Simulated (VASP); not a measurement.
# Ru4N (Pm-3m) in VASP: notebook

Runs on Ru4N. Level: PBE. Tasks: single point, relaxation of cell and atoms.

Everything below comes from runs of VASP 6.6.1. Logs are shortened: lines on timing, memory, paths and dates and some standing lists are left out, and cuts for length are marked.

**1. The cell of the first run**

Symmetry: Pm-3m, No. 221, cubic system. Conventional cell: a = 3.929 Å, b = 3.929 Å, c = 3.929 Å, α = 90.00°, β = 90.00°, γ = 90.00°. Within 2.6 Å of Ru (site symmetry 4/mmm) lie 2 Ru at 1.96 Å. Ru (site symmetry m-3m) has 6 Ru at 1.96 Å within 2.6 Å. Within 3.7 Å of N (site symmetry m-3m) lie 20 Ru at 2.78 to 3.40 Å.

The cell was generated, and may not be a known phase.

**2. Single point, PBE, collinear spin, antiferromagnetic start**

INCAR

```
  PREC = Accurate
  ENCUT = 600
  EDIFF = 1E-6
  ISMEAR = 0
  SIGMA = 0.1
  LREAL = F
  LASPH = T
  NELM = 200
  ALGO = Normal
  ISIF = 2
  LWAVE = F
  LCHARG = F
  ISPIN = 2
  MAGMOM = -1 1 1 -1 0
  LORBIT = 11
  LMAXMIX = 4
  GGA = PE
  NBANDS = 42
  GGA_COMPAT = F
```

KPOINTS

```
Automatic mesh
0
Gamma
  4 4 4
```

POSCAR

```
Ru4N
1.0
    3.9292696700      0.0000000000      0.0000000000
    0.0000000000      3.9292696700      0.0000000000
    0.0000000000      0.0000000000      3.9292696700
Ru N
4 1
Direct
    0.5000000000      0.0000000000      0.0000000000
    0.0000000000      0.5000000000      0.0000000000
    0.0000000000      0.0000000000      0.5000000000
    0.0000000000      0.0000000000      0.0000000000
    0.5000000000      0.5000000000      0.5000000000
```

Potentials or basis: VASP PAW PBE potentials, release 64 (Ru_pv, N).

Run with:

```sh
$ cat potpaw_PBE.64/Ru_pv/POTCAR potpaw_PBE.64/N/POTCAR > POTCAR
$ mpirun -np 1 vasp_std > vasp.out
```

OUTCAR:

```text
PREC = Accurate
   ENCUT = 600
   EDIFF = 1E-6
   ISMEAR = 0
   LREAL = F
   LASPH = T
   NELM = 200
   ISIF = 2
   ISPIN = 2
   LORBIT = 11
   GGA = PE

 ion  position               nearest neighbor table
   1  0.500  0.000  0.000-   4 1.96   4 1.96   2 2.78   3 2.78   2 2.78   2 2.78   3 2.78   3 2.78
                             3 2.78   2 2.78
   2  0.000  0.500  0.000-   4 1.96   4 1.96   1 2.78   3 2.78   1 2.78   3 2.78   3 2.78   3 2.78
                             1 2.78   1 2.78
   3  0.000  0.000  0.500-   4 1.96   4 1.96   1 2.78   1 2.78   2 2.78   2 2.78   2 2.78   2 2.78
                             1 2.78   1 2.78
   4  0.000  0.000  0.000-   1 1.96   2 1.96   3 1.96   3 1.96   2 1.96   1 1.96
   5  0.500  0.500  0.500-

  LATTYP: Found a simple cubic cell.
 ALAT       =     3.9292696700

  Lattice vectors:

 A1 = (   3.9292696700,   0.0000000000,   0.0000000000)
 A2 = (   0.0000000000,   3.9292696700,   0.0000000000)
 A3 = (   0.0000000000,   0.0000000000,   3.9292696700)

Analysis of symmetry for initial positions (statically):
=====================================================================
 Subroutine PRICEL returns:
 Original cell was already a primitive cell.

 Routine SETGRP: Setting up the symmetry group for a
 simple cubic supercell.

 Subroutine GETGRP returns: Found 48 space group operations
 (whereof 48 operations were pure point group operations)
 out of a pool of 48 trial point group operations.

The static configuration has the point symmetry O_h .

Analysis of symmetry for dynamics (positions and initial velocities):
=====================================================================
 Subroutine PRICEL returns:
 Original cell was already a primitive cell.

 Routine SETGRP: Setting up the symmetry group for a
 simple cubic supercell.

 Subroutine GETGRP returns: Found 48 space group operations
 (whereof 48 operations were pure point group operations)
 out of a pool of 48 trial point group operations.

The dynamic configuration has the point symmetry O_h .

Analysis of structural, dynamic, and magnetic symmetry:
=====================================================================
 Subroutine PRICEL returns:
 Original cell was already a primitive cell.

 Routine SETGRP: Setting up the symmetry group for a
 simple cubic supercell.

 Subroutine GETGRP returns: Found 16 space group operations
 (whereof 16 operations were pure point group operations)
 out of a pool of 48 trial point group operations.

The overall configuration has the point symmetry D_4h.

 Subroutine INISYM returns: Found 16 space group operations
 (whereof 16 operations are pure point group operations),
 and found     1 'primitive' translations

----------------------------------------------------------------------------------------

                                     Primitive cell

  volume of cell :      60.6646

  direct lattice vectors                    reciprocal lattice vectors
     3.929269670  0.000000000  0.000000000     0.254500221  0.000000000  0.000000000
     0.000000000  3.929269670  0.000000000     0.000000000  0.254500221  0.000000000
     0.000000000  0.000000000  3.929269670     0.000000000  0.000000000  0.254500221

  length of vectors
     3.929269670  3.929269670  3.929269670     0.254500221  0.254500221  0.254500221

  position of ions in fractional coordinates (direct lattice)
     0.500000000  0.000000000  0.000000000
     0.000000000  0.500000000  0.000000000
     0.000000000  0.000000000  0.500000000
     0.000000000  0.000000000  0.000000000
     0.500000000  0.500000000  0.500000000

  ion indices of the primitive-cell ions
   primitive index   ion index
                 1           1
                 2           2
                 3           3
                 4           4
                 5           5

----------------------------------------------------------------------------------------

 KPOINTS: Automatic mesh

Automatic generation of k-mesh.
 Grid dimensions read from file:
 generate k-points for:    4    4    4

 Generating k-lattice:

  Cartesian coordinates                     Fractional coordinates (reciprocal lattice)
     0.063625055  0.000000000  0.000000000     0.250000000  0.000000000  0.000000000
     0.000000000  0.063625055  0.000000000     0.000000000  0.250000000  0.000000000
     0.000000000  0.000000000  0.063625055     0.000000000  0.000000000  0.250000000

  Length of vectors
     0.063625055  0.063625055  0.063625055

  Shift w.r.t. Gamma in fractional coordinates (k-lattice)
     0.000000000  0.000000000  0.000000000

 Subroutine IBZKPT returns following result:
 ===========================================

 Found     18 irreducible k-points:

 Following reciprocal coordinates:
            Coordinates               Weight
  0.000000  0.000000  0.000000      1.000000
  0.250000  0.000000  0.000000      2.000000
  0.000000  0.250000  0.000000      4.000000
  0.500000  0.000000  0.000000      1.000000
  0.000000  0.500000  0.000000      2.000000
  0.250000  0.250000  0.000000      8.000000
[... 10 lines left out ...]
  0.250000  0.500000  0.500000      2.000000
  0.500000  0.500000  0.500000      1.000000
   k-points           NKPTS =     18   k-points in BZ     NKDIM =     18   number of bands    NBANDS=     42
   number of dos      NEDOS =    301   number of ions     NIONS =      5
   total plane-waves  NPLWV =  32768
   dimension x,y,z NGX =    32 NGY =   32 NGZ =   32
   dimension x,y,z NGXF=    64 NGYF=   64 NGZF=   64
   ions per type =               4   1
   NGX,Y,Z   is equivalent  to a cutoff of  13.54, 13.54, 13.54 a.u.
   NGXF,Y,Z  is equivalent  to a cutoff of  27.08, 27.08, 27.08 a.u.
 SYSTEM =  unknown system
   PREC   = accura    normal or accurate (medium, high low for compatibility)
   ISTART =      0    job   : 0-new  1-cont  2-samecut
   ICHARG =      2    charge: 1-file 2-atom 10-const
   ISPIN  =      2    spin polarized calculation?
   LNONCOLLINEAR =      F non collinear calculations
   LSORBIT =      F    spin-orbit coupling
   LASPH  =      T    aspherical Exc in radial PAW
   ENCUT  =  600.0 eV  44.10 Ry    6.64 a.u.   7.85  7.85  7.85*2*pi/ulx,y,z
   NELM   =    200;   NELMIN=  2; NELMDL= -5     # of ELM steps
   EDIFF  = 0.1E-05   stopping-criterion for ELM
   LREAL  =      F    real-space projection
[... 7 lines left out ...]
   TEBEG  =    0.0;   TEEND  =   0.0 temperature during run
   PSTRESS=    0.0 pullay stress
   NELECT =      61.0000    total number of electrons
   NUPDOWN=      -1.0000    fix difference up-down
   EMIN   =  10.00;   EMAX   =-10.00  energy-range for DOS
   EFERMI =   0.00;   METHOD = LEGACY
   ISMEAR =     0;   SIGMA  =   0.10  broadening in eV -4-tet -1-fermi 0-gaus
   EFERMI_NEDOS =   21; number of points for ismear=-14 and -15
   IALGO  =     38    algorithm
   IMIX   =      4    mixing-type and parameters
     AMIX     =   0.40;   BMIX     =  1.00
     AMIX_MAG =   1.60;   BMIX_MAG =  1.00
  volume/ion in A,a.u.               =      12.13        81.88
  Fermi-wavevector in a.u.,A,eV,Ry     =   1.640110  3.099358 36.599133  2.689960
  Thomas-Fermi vector in A             =   2.730803
   LORBIT       =     11    0 simple, 1 ext, 2 COOP (PROOUT), +10 PAW based schemes
   GGA     = PE    functional components
   LHFCALC =     F    Hartree Fock is set to
   AEXX    =    0.0000 exact exchange contribution
   IVDW    =     0    specifies the selected vdW correction
   LEPSILON=     F    determine dielectric tensor
   LRPA    =     F    only Hartree local field effects (RPA)
 spin polarized calculation
 Gauss-broadening in eV      SIGMA  =   0.10
  energy-cutoff  :      600.00
  volume of cell :       60.66
 maximum number of plane-waves:      2048
 NGX is ok and might be reduce to    32

 number of electron      60.9999996 magnetization       0.1439561

 number of electron      60.9999996 magnetization      -0.5873986

 Free energy of the ion-electron system (eV)
  ---------------------------------------------------
  ext. energy  EPLUGINS =         0.00000000
  ---------------------------------------------------
  free energy    TOTEN  =       -17.76133841 eV

  energy without entropy =      -17.72001884  energy(sigma->0) =      -17.74067863

 E-fermi :  12.4944     XC(G=0): -13.6110

 val. band max:       12.4634575296   @ k =   0.2500   0.2500   0.2500
 cond. band min:      12.5113057570   @ k =   0.0000   0.5000   0.5000
 fundamental gap:      0.0478482275
 Fermi energy:        12.4944081053

 spin component 1

 k-point     1 :       0.0000    0.0000    0.0000
  band No.  band energies     occupation
      1     -36.2256      1.00000
      2     -36.2256      1.00000
      3     -36.2256      1.00000
      4     -30.3182      1.00000
      5     -30.3182      1.00000
      6     -30.3182      1.00000
[... 799 lines left out ...]
     41      19.6818      0.00000
     42      19.6818      0.00000
 Fermi energy:        12.4944081053

 spin component 2

 k-point     1 :       0.0000    0.0000    0.0000
  band No.  band energies     occupation
      1     -36.2490      1.00000
      2     -36.2490      1.00000
      3     -36.2490      1.00000
      4     -30.4404      1.00000
      5     -30.4403      1.00000
      6     -30.4403      1.00000
[... 799 lines left out ...]
     41      19.5590      0.00000
     42      19.5590      0.00000

------------------------ aborting loop because EDIFF is reached ----------------------------------------

  FORCE on cell =-STRESS in cart. coord.  units (eV):
  Direction    XX          YY          ZZ          XY          YZ          ZX
  --------------------------------------------------------------------------------------
  -------------------------------------------------------------------------------------
  Total       67.2987434     67.2965628     67.2965628      0.0000000     -0.0000000      0.0000000
  in kB     1777.3871236   1777.3295333   1777.3295333      0.0000000     -0.0000000      0.0000000
  external PRESSURE =    1777.3487301 kB  Pullay stress =       0.0000000 kB

 VOLUME and BASIS-vectors are now :
 -----------------------------------------------------------------------------
  energy-cutoff  :      600.00
  volume of cell :       60.66
      direct lattice vectors                 reciprocal lattice vectors
     3.929269670  0.000000000  0.000000000     0.254500221  0.000000000  0.000000000
     0.000000000  3.929269670  0.000000000     0.000000000  0.254500221  0.000000000
     0.000000000  0.000000000  3.929269670     0.000000000  0.000000000  0.254500221

 POSITION                                       TOTAL-FORCE (eV/Angst)
 -----------------------------------------------------------------------------------
      1.96463      0.00000      0.00000         0.000000      0.000000      0.000000
      0.00000      1.96463      0.00000         0.000000      0.000000      0.000000
      0.00000      0.00000      1.96463         0.000000      0.000000      0.000000
      0.00000      0.00000      0.00000         0.000000      0.000000      0.000000
      1.96463      1.96463      1.96463         0.000000      0.000000      0.000000
 -----------------------------------------------------------------------------------
    total drift:                                0.000000      0.000000     -0.000000

  FREE ENERGIE OF THE ION-ELECTRON SYSTEM (eV)
  ---------------------------------------------------
  free  energy   TOTEN  =       -17.7613384108 eV

  energy  without entropy=      -17.7200188442  energy(sigma->0) =      -17.74067863

 total charge

# of ion       s       p       d       tot
------------------------------------------
    1        0.407   6.344   6.627  13.378
    2        0.407   6.344   6.627  13.378
    3        0.407   6.344   6.627  13.378
    4        0.775   6.837   7.194  14.807
    5        1.378   1.964   0.000   3.343
--------------------------------------------------
tot          3.373  27.835  27.075  58.283

 magnetization (x)

# of ion       s       p       d       tot
------------------------------------------
    1        0.001  -0.002  -0.133  -0.133
    2        0.001  -0.002  -0.133  -0.133
    3        0.001  -0.002  -0.133  -0.133
    4       -0.002   0.001  -0.002  -0.004
    5       -0.003  -0.124   0.000  -0.127
--------------------------------------------------
tot         -0.002  -0.127  -0.400  -0.530
```

It took 2.4 min on 1 thread of Oxide Virtual Turin-like, shared host; peak memory 0.21 GiB.

Results:

```
Free energy                                           : -17.7613 eV
Pressure                                              : 177.7 GPa
Net moment                                            : -0.59 μB per cell
Site moments                                          : Ru -0.13, -0.00 (each value once); N -0.13 μB
Valence electrons inside the program's atomic spheres : Ru 13.38, 14.81 (each value once); N 3.34
```

Caveat: the k points lie up to 0.40 Å⁻¹ apart; atoms lie so close that the PAW spheres overlap strongly, which falsifies energies and pressures; a moment this small can come from the mesh or the smearing.

(Continued in part 2 of 2.)
